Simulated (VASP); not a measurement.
Input of a VASP 6.6.1 run:

File INCAR:

```
SYSTEM = V2N3
  PREC = Accurate
  ENCUT = 520
  EDIFF = 1E-6
  ISMEAR = 0
  SIGMA = 0.15
  LREAL = .False.
  LASPH = .True.
  NELM = 60
  ALGO = Normal
  ISIF = 2
  LWAVE = .False.
  LCHARG = .False.
  GGA = PS
  NBANDS = 28
```

The input KPOINTS:

```
Automatic mesh
0
Gamma
  18 18 8
  0 0 0
```

File POSCAR:

```
V2N3
1.0
    2.7380901889      0.0000000000      0.0000000000
   -1.3690450944      2.3712556614      0.0000000000
    0.0000000000      0.0000000000      6.1963538749
V N
2 3
Direct
    0.6666666667      0.3333333333      0.3021155180
    0.3333333333      0.6666666667      0.6978844820
    0.0000000000      0.0000000000      0.5000000000
    0.0000000000      0.0000000000      0.1074399115
    0.0000000000      0.0000000000      0.8925600885
```

Potentials or basis: VASP PAW PBE potentials, release 64 (V_sv, N).

Run with:

```bash
$ cat potpaw_PBE.64/V_sv/POTCAR potpaw_PBE.64/N/POTCAR > POTCAR
$ mpirun -np 1 vasp_std > vasp.out
```

Question: Predict the band gap on the k mesh.

Answer: Zero (an odd number of electrons rules out a gap without spin polarisation).

Question: Predict the pressure.

Answer: 10.3 GPa.

Forces in eV/Å, atoms in the order of the input:
```
V    0.000  0.000 -0.094
V    0.000  0.000  0.094
N    0.000  0.000  0.000
N    0.000  0.000 -0.104
N    0.000  0.000  0.104
```

Caveat: the cell differs from its parent crystal (strain -0.0150 x Voigt [1, 1, 0, 0, 0, 0]); the cell stands under pressure; the PAW data sets were made with another functional, which shifts forces and pressure a little; the run has no spin polarisation.

The PBEsol single point behind this (5 atoms in its input) needed 3.6 min on one MPI rank of Intel Xeon Platinum 8559C (Emerald Rapids). The host was shared with other jobs, which can slow a run.
